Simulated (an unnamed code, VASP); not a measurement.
# MgO in VASP and in the unnamed code

INCAR

```
ALGO = Normal
EDIFF = 1E-6
ENCUT = 520
GGA = PS
ISIF = 2
ISMEAR = 0
LASPH = T
LCHARG = F
LREAL = F
LWAVE = F
NBANDS = 36
NELM = 100
PREC = Accurate
SIGMA = 0.05
```

KPOINTS

```
k-points
0
Gamma
  9 9 2
```

Contents of POSCAR:

```
MgO
1.0
    2.1351500000     -2.1351500000      0.0000000000
    2.1351500000      0.0000000000     -2.1351500000
    9.4066254038      9.4066254038      9.4066254038
Mg O
6 6
Direct
    0.6666666667      0.6666666667      0.0378306054
    0.0000000000      0.0000000000      0.7944427124
    0.3333333333      0.3333333333      0.1891530268
    0.6666666667      0.6666666667      0.4917978696
    0.0000000000      0.0000000000      0.3404754482
    0.3333333333      0.3333333333      0.6431202910
    0.6666666667      0.6666666667      0.2648142375
    0.0000000000      0.0000000000      0.1134918161
    0.3333333333      0.3333333333      0.4161366589
    0.6666666667      0.6666666667      0.7187815017
    1.0000000000      1.0000000000      0.5674590803
    0.3333333333      0.3333333333      0.8701039231
```

Input for the unnamed code:

```yaml
crystal:
  lattice:
    - [2.13515, -2.13515, 0.0]
    - [2.13515, 0.0, -2.13515]
    - [9.4066254038, 9.4066254038, 9.4066254038]
  atoms:
    - { symbol: Mg, position: [0.6666666667, 0.6666666667, 0.0378306054] }
    - { symbol: Mg, position: [0.0, 0.0, 0.7944427124] }
    - { symbol: Mg, position: [0.3333333333, 0.3333333333, 0.1891530268] }
    - { symbol: Mg, position: [0.6666666667, 0.6666666667, 0.4917978696] }
    - { symbol: Mg, position: [0.0, 0.0, 0.3404754482] }
    - { symbol: Mg, position: [0.3333333333, 0.3333333333, 0.643120291] }
    - { symbol: O, position: [0.6666666667, 0.6666666667, 0.2648142375] }
    - { symbol: O, position: [0.0, 0.0, 0.1134918161] }
    - { symbol: O, position: [0.3333333333, 0.3333333333, 0.4161366589] }
    - { symbol: O, position: [0.6666666667, 0.6666666667, 0.7187815017] }
    - { symbol: O, position: [1.0, 1.0, 0.5674590803] }
    - { symbol: O, position: [0.3333333333, 0.3333333333, 0.8701039231] }
basis:
  ecutwfc: 420
kpoints:
  mp_grid: { grid: [9, 9, 2] }
hamiltonian:
  xc: pbesol
scf:
  occupations: { method: gaussian, width: 0.05 }
output:
  forces: true
  stress: true
  eigenvalues: true
```

Alike in both runs: task single point; functional PBEsol; k mesh 9 × 9 × 2; occupations gaussian, width 0.05 eV; no spin polarisation.

|  | VASP | unnamed code |
| --- | --- | --- |
| version | VASP 6.6.1 | unnamed code |
| potentials or method | VASP PAW PBE potentials, release 64 (Mg, O) | scalar-relativistic, plane waves, PAW |
| plane-wave cutoff (eV) | 520 | 420 |
| valence electrons in the cell | 48 | 96 |

```csv
,VASP,unnamed code,unnamed code less VASP
gap on the k mesh at the Fermi level (eV),none,none,-
pressure (GPa),-6.5,-6.0,+0.47
"traceless stress, the component that is largest in VASP (GPa)",-3.49,-3.49,-0.008
rms of the force components (eV/Å),0.508,0.512,+0.0038
```

VASP's potentials were made for PBE, not for PBEsol. Atom by atom the forces differ by 0.005 eV/Å (rms over components). A gap of «none» marks a metal or a gap that the smearing closes. With one functional, cell and mesh, what is left measures potentials, basis and numerics. VASP's potentials hold 48 valence electrons a cell and the unnamed code's 96, so a difference there can come from the potentials and not from the codes.

How long it took:

- unnamed code: 4.5 s of wall time on 2 threads of an Intel Xeon 6975P-C (Granite Rapids), started by `dft run input.yaml --threads 2 --pin off --max-ram 5120MiB --backend cpu --events-out ev --progress --plain --runs-dir out`.

Each time is that of a single run on a host shared with other jobs, which can slow it. A run may also have computed things that aren't shown. The unnamed code was a development build. These times show the scale of the cost.
